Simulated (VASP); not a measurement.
Set up this calculation in VASP 6.6.1, as the native input.

| Quantity | Value |
| --- | --- |
| Task | single point |
| Functional | PBE |
| Potentials or basis | VASP PAW PBE potentials, release 64 (Ca_sv, Mn_pv, Bi_d) |
| Cutoff | 400 eV |
| k mesh | 12 × 12 × 6 |
| Occupations | gaussian, width 0.05 eV |
| Spin | no spin polarisation |
| Dipole correction | no |
| k mesh for the DOS | 18 × 18 × 9 |
| Occupations for the DOS | tetrahedron |
| Further INCAR settings | ALGO = Normal; EDIFF = 1e-06; NBANDS = 41 |

Crystal: CaMn2Bi2.

```
CELL_PARAMETERS angstrom
3.85589 0.00000 0.00000
-1.92795 3.33930 0.00000
0.00000 0.00000 8.99808
ATOMIC_POSITIONS crystal
Ca 0.00000 0.00000 0.00000
Mn 0.66667 0.33333 0.55613
Mn 0.33333 0.66667 0.44387
Bi 0.66667 0.33333 0.26389
Bi 0.33333 0.66667 0.73611
```

These files were run (other wordings do the same):

POSCAR

```
CaMn2Bi2
1.0
    3.8558948616      0.0000000000      0.0000000000
   -1.9279474308      3.3393029045      0.0000000000
    0.0000000000      0.0000000000      8.9980760890
Ca Mn Bi
1 2 2
Direct
    0.0000000000      0.0000000000      0.0000000000
    0.6666666667      0.3333333333      0.5561300001
    0.3333333333      0.6666666667      0.4438699999
    0.6666666667      0.3333333333      0.2638863536
    0.3333333333      0.6666666667      0.7361136464
```

INCAR.step1

```
SYSTEM = CaMn2Bi2
PREC = Accurate ; ENCUT = 400
EDIFF = 1E-6 ; ISMEAR = 0
SIGMA = 0.05 ; LREAL = .FALSE.
LASPH = .TRUE. ; NELM = 120
ALGO = Normal ; ISIF = 2
LWAVE = .FALSE. ; LCHARG = .TRUE.
LMAXMIX = 4 ; GGA = PE
NBANDS = 41 ; GGA_COMPAT = .FALSE.
NEDOS = 2001 ; LORBIT = 11
```

KPOINTS.step1

```
regular mesh
0
G
  12 12 6
  0 0 0
```

INCAR.step2

```
SYSTEM = CaMn2Bi2
PREC = Accurate ; ENCUT = 400
EDIFF = 1E-6 ; ISMEAR = -5
SIGMA = 0.05 ; LREAL = .FALSE.
LASPH = .TRUE. ; NELM = 120
ALGO = Normal ; ISIF = 2
LWAVE = .FALSE. ; LCHARG = .FALSE.
LMAXMIX = 4 ; GGA = PE
LORBIT = 11 ; NBANDS = 41
NEDOS = 2001 ; ICHARG = 11
GGA_COMPAT = .FALSE.
```

KPOINTS.step2

```
regular mesh
0
G
  18 18 9
  0 0 0
```

Potentials or basis: VASP PAW PBE potentials, release 64 (Ca_sv, Mn_pv, Bi_d).

Launch:

```bash
$ cat potpaw_PBE.64/Ca_sv/POTCAR potpaw_PBE.64/Mn_pv/POTCAR potpaw_PBE.64/Bi_d/POTCAR > POTCAR
$ cp INCAR.step1 INCAR
$ cp KPOINTS.step1 KPOINTS
$ mpirun -np 1 vasp_std > vasp.out
$ cp INCAR.step2 INCAR
$ cp KPOINTS.step2 KPOINTS
$ mpirun -np 1 vasp_std > vasp.out
```

Results of the run:

The valence electrons inside the program's atomic spheres are Ca 8.16; Mn 11.75; Bi 13.00.

Caveat: the run has no spin polarisation.

It took 30 min on 1 thread of AMD EPYC 9755 128-Core Processor, with other jobs on the host, peak memory 0.81 GiB.
